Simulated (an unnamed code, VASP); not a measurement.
BeZn4O: VASP beside the unnamed code

```
CELL_PARAMETERS angstrom
4.20662 0.00000 0.00000
-2.10331 3.64304 0.00000
0.00000 0.00000 5.48375
ATOMIC_POSITIONS crystal
Be 0.00000 0.00000 0.00000
Zn 0.33333 0.66667 0.00000
Zn 0.66667 0.33333 0.00000
Zn 0.33333 0.66667 0.50000
Zn 0.66667 0.33333 0.50000
O 0.00000 0.00000 0.50000
```

Alike in both runs: task single point; functional PBE; k mesh 6 × 6 × 4; occupations gaussian, width 0.1 eV; collinear spin.

```csv
,VASP,unnamed code
version,VASP 6.6.1,unnamed code
potentials or method,"VASP PAW PBE potentials, release 64 (Be, Zn, O)","scalar-relativistic, plane waves, PAW"
plane-wave cutoff (eV),600,420
valence electrons in the cell,56,56
```

|  | VASP | unnamed code | unnamed code less VASP |
| --- | --- | --- | --- |
| gap on the k mesh at the Fermi level (eV) | none | none | - |
| pressure (GPa) | 0.4 | 0.1 | -0.26 |
| traceless stress, the component that is largest in VASP (GPa) | -0.10 | 0.13 | +0.233 |
| net moment per atom (μB) | 0.00 | 0.00 | 0.000 |

A gap of «none» marks a metal or a gap that the smearing closes. With one functional, cell and mesh, what is left measures potentials, basis and numerics. The unnamed code's warnings: seeded moment not kept.

How long it took:

- unnamed code: 21 s of wall time on 1 thread of an Intel Xeon at 2.7 GHz, started by `dft run input.yaml --threads 1 --pin off --max-ram 2560MiB --backend cpu --events-out ev --progress --plain --runs-dir out`.

Each run was timed once on a host shared with other jobs, which can slow it. A run may also have computed things that aren't shown. The unnamed code was a development build.
